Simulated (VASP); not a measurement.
# InSb2 (R-3m) in VASP: relaxation of cell and atoms with PBE

Aim: the relaxation of cell and atoms of InSb2 with PBE.

Everything below comes from runs of VASP 6.6.1. Logs are shortened: lines on timing, memory, paths and dates and some standing lists are left out, and cuts for length are marked.

## 1. The cell of the first run

It takes space group R-3m (No. 166, trigonal). Conventional cell: a = 5.985 Å, b = 5.985 Å, c = 18.094 Å, α = 90.00°, β = 90.00°, γ = 120.00°. In (site symmetry 3m) has 12 Sb at 3.52 to 4.05 Å and 4 In at 3.69 to 4.73 Å within 4.8 Å. Sb (site symmetry 2/m) has 6 Sb at 2.99 to 3.48 Å and 6 In at 3.81 to 4.05 Å within 4.1 Å. Within 4.6 Å of Sb (site symmetry -3m) lie 6 Sb at 3.48 Å and 6 In at 3.52 Å.

The cell was generated, and may not be a known phase.

## 2. Relaxation of cell and atoms, PBE

INCAR

```
SYSTEM = InSb2
PREC = Accurate ; ENCUT = 600
EDIFF = 1E-6 ; ISMEAR = 0
SIGMA = 0.1 ; LREAL = .False.
LASPH = .True. ; NELM = 100
ALGO = Normal ; ISIF = 3
LWAVE = .False. ; LCHARG = .False.
GGA = PE ; IBRION = 2
NSW = 90 ; EDIFFG = -0.04
```

KPOINTS

```
regular mesh
0
Gamma
  6 6 6
  0 0 0
```

POSCAR

```
InSb2
1.0
    2.9923166180      1.7276148049      6.0314653396
   -2.9923166180      1.7276148049      6.0314653396
    0.0000000000     -3.4552296098      6.0314653396
In Sb
2 4
Direct
    0.1307571093      0.1307571093      0.1307571093
    0.8692428907      0.8692428907      0.8692428907
    0.5000000000      0.5000000000      0.0000000000
    0.0000000000      0.5000000000      0.5000000000
    0.5000000000      0.0000000000      0.5000000000
    0.5000000000      0.5000000000      0.5000000000
```

Potentials or basis: VASP PAW PBE potentials, release 64 (In_d, Sb).

The run is started by

```sh
> cat potpaw_PBE.64/In_d/POTCAR potpaw_PBE.64/Sb/POTCAR > POTCAR
> mpirun -np 1 vasp_std > vasp.out
```

OUTCAR:

```text
SYSTEM = InSb2
   PREC = Accurate
   ENCUT = 600
   EDIFF = 1E-6
   ISMEAR = 0
   LREAL = .False.
   LASPH = .True.
   NELM = 100
   ISIF = 3
   GGA = PE
   IBRION = 2
   NSW = 90
   EDIFFG = -0.04

 ion  position               nearest neighbor table
   1  0.131  0.131  0.131-   6 3.52   6 3.52   6 3.52   2 3.69   2 3.69   2 3.69   4 3.81   5 3.81
                             5 3.81   4 3.81   3 3.81   3 3.81
   2  0.869  0.869  0.869-   6 3.52   6 3.52   6 3.52   1 3.69   1 3.69   1 3.69   4 3.81   5 3.81
                             4 3.81   5 3.81   3 3.81   3 3.81
   3  0.500  0.500  0.000-   4 2.99   5 2.99   5 2.99   4 2.99   6 3.48   6 3.48   2 3.81   1 3.81
                             2 3.81   1 3.81
   4  0.000  0.500  0.500-   3 2.99   3 2.99   5 2.99   5 2.99   6 3.48   6 3.48   1 3.81   2 3.81
                             1 3.81   2 3.81
   5  0.500  0.000  0.500-   3 2.99   3 2.99   4 2.99   4 2.99   6 3.48   6 3.48   2 3.81   1 3.81
                             2 3.81   1 3.81
   6  0.500  0.500  0.500-   3 3.48   3 3.48   5 3.48   4 3.48   5 3.48   4 3.48   2 3.52   1 3.52
                             2 3.52   1 3.52   2 3.52   1 3.52

  LATTYP: Found a trigonal (rhomboedric) cell.
 ALAT       =     6.9510564520
 COS(alpha) =     0.6293675389

  Lattice vectors:

 A1 = (   2.9923166180,   1.7276148049,   6.0314653396)
 A2 = (  -2.9923166180,   1.7276148049,   6.0314653396)
 A3 = (   0.0000000000,  -3.4552296098,   6.0314653396)

Analysis of symmetry for initial positions (statically):
=====================================================================
 Subroutine PRICEL returns:
 Original cell was already a primitive cell.

 Routine SETGRP: Setting up the symmetry group for a
 trigonal (rhombohedral) supercell.

 Subroutine GETGRP returns: Found 12 space group operations
 (whereof 12 operations were pure point group operations)
 out of a pool of 12 trial point group operations.

The static configuration has the point symmetry D_3d.

Analysis of symmetry for dynamics (positions and initial velocities):
=====================================================================
 Subroutine PRICEL returns:
 Original cell was already a primitive cell.

 Routine SETGRP: Setting up the symmetry group for a
 trigonal (rhombohedral) supercell.

 Subroutine GETGRP returns: Found 12 space group operations
[... 131 lines left out ...]
     AMIX_MAG =   1.60;   BMIX_MAG =  1.00
  volume/ion in A,a.u.               =      31.18       210.41
  Fermi-wavevector in a.u.,A,eV,Ry     =   1.025616  1.938132 14.311795  1.051887
  Thomas-Fermi vector in A             =   2.159465
   LORBIT       =      0    0 simple, 1 ext, 2 COOP (PROOUT), +10 PAW based schemes
   GGA     = PE    functional components
   LHFCALC =     F    Hartree Fock is set to
   AEXX    =    0.0000 exact exchange contribution
   IVDW    =     0    specifies the selected vdW correction
   LEPSILON=     F    determine dielectric tensor
   LRPA    =     F    only Hartree local field effects (RPA)
 conjugate gradient relaxation of ions
 non-spin polarized calculation
 Gauss-broadening in eV      SIGMA  =   0.10
  energy-cutoff  :      600.00
  volume of cell :      187.08
 maximum number of plane-waves:      6278
   NGX = 27   NGY = 27   NGZ = 27

--------------------------------------- Ionic step        1  -------------------------------------------

 number of electron      45.9999998 magnetization

 Free energy of the ion-electron system (eV)
  ---------------------------------------------------
  ext. energy  EPLUGINS =         0.00000000
  ---------------------------------------------------
  free energy    TOTEN  =       -20.21051432 eV

  energy without entropy =      -20.18771283  energy(sigma->0) =      -20.19911358

------------------------ aborting loop because EDIFF is reached ----------------------------------------

  FORCE on cell =-STRESS in cart. coord.  units (eV):
  Direction    XX          YY          ZZ          XY          YZ          ZX
  --------------------------------------------------------------------------------------
  -------------------------------------------------------------------------------------
  Total        3.6067298      3.6067298     -5.1918211      0.0000000      0.0000000      0.0000000
  in kB       30.8884160     30.8884160    -44.4633060      0.0000000      0.0000000      0.0000000
  external PRESSURE =       5.7711754 kB  Pullay stress =       0.0000000 kB
[... 101 lines left out ...]
  FREE ENERGIE OF THE ION-ELECTRON SYSTEM (eV)
  ---------------------------------------------------
  free  energy   TOTEN  =       -20.7295726460 eV

  energy  without entropy=      -20.7160222438  energy(sigma->0) =      -20.72279744

[... ionic steps 4 to 10 ...]

--------------------------------------- Ionic step       11  -------------------------------------------

 number of electron      45.9999992 magnetization

------------------------ aborting loop because EDIFF is reached ----------------------------------------
[... 75 lines left out ...]
--------------------------------------- Ionic step       13  -------------------------------------------

 number of electron      45.9999999 magnetization

 Free energy of the ion-electron system (eV)
  ---------------------------------------------------
  ext. energy  EPLUGINS =         0.00000000
  ---------------------------------------------------
  free energy    TOTEN  =       -20.83236123 eV

  energy without entropy =      -20.82591893  energy(sigma->0) =      -20.82914008

 E-fermi :   6.7072     XC(G=0):  -9.5031

 val. band max:        6.5810697480   @ k =   0.0000   0.0000   0.0000
 cond. band min:       6.7165243923   @ k =   0.3333   0.1667   0.1667
 fundamental gap:      0.1354546443
 Fermi energy:         6.7072046146

 k-point     1 :       0.0000    0.0000    0.0000
  band No.  band energies     occupation
      1      -7.9543      2.00000
      2      -7.9543      2.00000
      3      -7.9502      2.00000
      4      -7.9486      2.00000
      5      -7.9486      2.00000
      6      -7.9137      2.00000
[... 709 lines left out ...]
     26       7.4811      0.00000
     27       8.3760      0.00000

 [... further k-points ...]

------------------------ aborting loop because EDIFF is reached ----------------------------------------

  FORCE on cell =-STRESS in cart. coord.  units (eV):
  Direction    XX          YY          ZZ          XY          YZ          ZX
  --------------------------------------------------------------------------------------
  -------------------------------------------------------------------------------------
  Total       -0.0498987     -0.0498987     -0.1637447     -0.0000000      0.0000000      0.0000000
  in kB       -0.4311347     -0.4311347     -1.4147879     -0.0000000      0.0000000      0.0000000
  external PRESSURE =      -0.7590191 kB  Pullay stress =       0.0000000 kB
[... 21 lines left out ...]
  FREE ENERGIE OF THE ION-ELECTRON SYSTEM (eV)
  ---------------------------------------------------
  free  energy   TOTEN  =       -20.8323612298 eV

  energy  without entropy=      -20.8259189340  energy(sigma->0) =      -20.82914008

 reached required accuracy - stopping structural energy minimisation
```

Run time: 62 min. Hardware: 1 thread of Intel Xeon 8259CL, shared host; peak memory 0.57 GiB.

What came out:

| Item | Value |
| --- | --- |
| Free energy | -20.8324 eV |
| Relaxed volume | 30.91 Å³/atom |
| Relaxed cell | a = 6.408 Å, b = 6.408 Å, c = 6.408 Å, α = 59.85°, β = 59.85°, γ = 59.85° |
| Space group after relaxing (to 0.1 Å) | R-3m (No. 166) |
| Energy gained by relaxing | 103.6 meV/atom |
| Ionic steps | 13 |
| Pressure after relaxing | -0.1 GPa |
| Largest force after relaxing | 0.035 eV/Å |
| Band gap on the k mesh | zero (bands 23 and 24 overlap by 1.28 eV) |

Forces on the atoms (eV/Å):
```
In   0.000  0.000 -0.035
In   0.000  0.000  0.035
Sb   0.000  0.000  0.000
Sb   0.000  0.000  0.000
Sb   0.000  0.000  0.000
Sb   0.000  0.000  0.000
```

Step by step:
| step | energy change (eV) | largest force (eV/Å) | pressure (GPa) | volume (Å³) |
| --- | --- | --- | --- | --- |
| 1 | 0.0000 | 0.0946 | 0.58 | 187.08 |
| 2 | -0.3495 | 0.0690 | -0.71 | 189.82 |
| 3 | -0.5191 | 0.0390 | -1.30 | 191.80 |
| 4 | -0.5158 | 0.0506 | -1.66 | 194.00 |
| 5 | -0.5782 | 0.0414 | -1.51 | 193.05 |
| 6 | -0.6125 | 0.0622 | 0.56 | 182.61 |
| 7 | -0.6189 | 0.0558 | -0.06 | 185.46 |
| 8 | -0.6189 | 0.0556 | -0.10 | 185.61 |
| 9 | -0.6199 | 0.0519 | -0.05 | 185.34 |
| 10 | -0.6203 | 0.0487 | 0.01 | 185.07 |
| 11 | -0.6203 | 0.0482 | 0.02 | 185.03 |
| 12 | -0.6208 | 0.0426 | 0.00 | 185.13 |
| 13 | -0.6218 | 0.0355 | -0.08 | 185.43 |

Final structure:
```xyz
6
Lattice="3.1968 1.8457 5.2381 -3.1968 1.8457 5.2381 0.0000 -3.6913 5.2381" Properties=species:S:1:pos:R:3 pbc="T T T"
In    0.0000    0.0000    2.0156
In    0.0000    0.0000   13.6986
Sb    0.0000    1.8457    5.2381
Sb   -1.5984   -0.9228    5.2381
Sb    1.5984   -0.9228    5.2381
Sb    0.0000    0.0000    7.8571
```

Caveat: spin-orbit coupling is left out, which moves the levels of the heavy elements.

The gap in the log of VASP goes by the Fermi energy; the results here count the filled bands.